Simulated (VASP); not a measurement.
Ti3CuBr: single point with PBE

Crystal: Ti3CuBr.

```
Ti Cu Br
1.0
     4.63180    0.00000    0.00000
     0.00000    4.63180    0.00000
     0.00000    0.00000    4.63180
Ti Cu Br
3 1 1
Direct
  0.00000 0.50000 0.50000
  0.50000 0.00000 0.50000
  0.50000 0.50000 0.00000
  0.00000 0.00000 0.00000
  0.50000 0.50000 0.50000
```

The cell was generated, and may not be a known phase.

```json
{"Program": "VASP 6.6.1", "Task": "single point", "Functional": "PBE", "Potentials or basis": "VASP PAW PBE potentials, release 64 (Ti_sv, Cu, Br)", "Cutoff": "520 eV", "k mesh": "8 × 8 × 8", "Occupations": "gaussian, width 0.1 eV", "Spin": "collinear spin", "Starting moments": "[0.21, 0.21, 0.21, 0.0, 0.0] μB", "Dipole correction": "no", "Further INCAR settings": "ALGO = Normal; EDIFF = 1e-07; NBANDS = 39"}
```

```
Pressure                                              : 0.0 GPa
Band gap on the k mesh                                : zero (filled and empty bands overlap)
Net moment                                            : 0.00 μB per cell
Valence electrons inside the program's atomic spheres : Ti 10.24; Cu 9.71; Br 5.27
```

Levels at points of the mesh, in eV from the Fermi level:
Spin up:
| k point | band 25 | band 26 | band 27 | band 28 | band 29 | band 30 |
| --- | --- | --- | --- | --- | --- | --- |
| (0.00, 0.00, 0.00) | -1.55 | -0.50 | -0.50 | 0.10 | 0.10 | 1.20 |
| (0.50, 0.00, 0.00) | -1.32 | -1.32 | 0.03 | 0.25 | 0.39 | 0.91 |
| (0.50, 0.50, 0.00) | -0.61 | -0.61 | -0.45 | 0.07 | 0.07 | 0.64 |
| (0.50, 0.50, 0.50) | -0.54 | 0.02 | 0.02 | 0.02 | 0.07 | 0.07 |
Spin down:
```csv
k point,band 23,band 24,band 25,band 26,band 27,band 28,band 29,band 30,band 31,band 32
"(0.00, 0.00, 0.00)",-1.55,-1.55,-1.55,-0.50,-0.50,0.10,0.10,1.20,1.20,1.20
"(0.50, 0.00, 0.00)",-1.91,-1.78,-1.32,-1.32,0.03,0.25,0.39,0.91,0.91,0.98
"(0.50, 0.50, 0.00)",-1.38,-1.38,-0.61,-0.61,-0.45,0.07,0.07,0.64,0.88,0.90
"(0.50, 0.50, 0.50)",-0.54,-0.54,-0.54,0.02,0.02,0.02,0.07,0.07,0.07,1.50
```

Wall time 6.6 min on 1 thread of Intel(R) Xeon(R) Platinum 8488C (Sapphire Rapids), with other jobs on the host, peak memory 0.38 GiB.
